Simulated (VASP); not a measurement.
A run of VASP 6.6.1:

Contents of POSCAR:

```
SiS2
1.0
    0.0000000000      2.9469662673      2.9469662673
    2.9469662673      0.0000000000      2.9469662673
    2.9469662673      2.9469662673      0.0000000000
Si S
1 2
Direct
    0.0000000000      0.0000000000      0.0000000000
    0.2500000000      0.2500000000      0.2500000000
    0.7500000000      0.7500000000      0.7500000000
```

The input INCAR.step1:

```
SYSTEM = SiS2
  ALGO = Normal
  EDIFF = 1E-5
  ENCUT = 400
  GGA = PE
  GGA_COMPAT = .False.
  ISIF = 2
  ISMEAR = -1
  LASPH = .True.
  LCHARG = .False.
  LREAL = .False.
  LWAVE = .True.
  NBANDS = 15
  NELM = 120
  PREC = Accurate
  SIGMA = 0.02
```

INCAR.step2

```
SYSTEM = SiS2
  AEXX = 0.3
  ALGO = Normal
  EDIFF = 1E-6
  ENCUT = 400
  GGA = PE
  GGA_COMPAT = .False.
  HFSCREEN = 0.1
  ISIF = 2
  ISMEAR = -1
  ISTART = 1
  LASPH = .True.
  LCHARG = .False.
  LHFCALC = .True.
  LREAL = .False.
  LWAVE = .False.
  NBANDS = 15
  NELM = 120
  PREC = Accurate
  PRECFOCK = Normal
  SIGMA = 0.02
```

File KPOINTS:

```
k-points
0
Gamma
  4 4 4
  0 0 0
```

Potentials or basis: VASP PAW PBE potentials, release 64 (Si, S).

Launch:

```console
$ cat potpaw_PBE.64/Si/POTCAR potpaw_PBE.64/S/POTCAR > POTCAR
$ cp INCAR.step1 INCAR
$ mpirun -np 1 vasp_std > vasp.out
$ cp INCAR.step2 INCAR
$ mpirun -np 1 vasp_std > vasp.out
```

Hardware: 1 thread of Intel Xeon 8259CL, with other jobs on the host.

Q: How long does it take, and how much memory?

A: It took 12 min on 1 thread of Intel Xeon 8259CL (shared host), peak memory 0.25 GiB. Counts: k points 8.
